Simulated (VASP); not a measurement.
AlCd3, 4 atoms in the cell. Symmetry: C2/m, No. 12, monoclinic system. Conventional cell: a = 6.148 Å, b = 9.164 Å, c = 4.426 Å, α = 90.00°, β = 133.73°, γ = 90.00°. Within 3.9 Å of Al (site symmetry 2/m) lie 12 Cd at 2.94 to 3.46 Å. Within 3.9 Å of Cd (site symmetry 2) lie 9 Cd at 2.94 to 3.86 Å and 4 Al at 2.94 to 3.46 Å. Cd (site symmetry 2/m) has 8 Cd at 2.94 to 3.46 Å and 4 Al at 3.07 to 3.20 Å within 3.9 Å.  This cell differs from its parent crystal: strained and its atoms moved.

* Program: VASP 6.6.1
* Task: single point
* Functional: PBEsol
* Potentials or basis: VASP PAW PBE potentials, release 64 (Al, Cd)
* Cutoff: 520 eV
* k mesh: 12 × 12 × 12
* Occupations: gaussian, width 0.1 eV
* Spin: no spin polarisation
* Dipole correction: no
* Further INCAR settings: ALGO = Normal; EDIFF = 1e-06; NBANDS = 28

Potentials or basis: VASP PAW PBE potentials, release 64 (Al, Cd).

The run is started by

```sh
$ cat potpaw_PBE.64/Al/POTCAR potpaw_PBE.64/Cd/POTCAR > POTCAR
$ mpirun -np 1 vasp_std > vasp.out
```

Hardware: 1 thread of Intel(R) Xeon(R) 6975P-C (Granite Rapids) (shared host).

Question: How long does it take, and how much memory?

Answer: Run time: 6.9 min on 1 thread of Intel(R) Xeon(R) 6975P-C (Granite Rapids), with other jobs on the host, peak memory 0.99 GiB. Counts: scf iterations 11, k points 476.
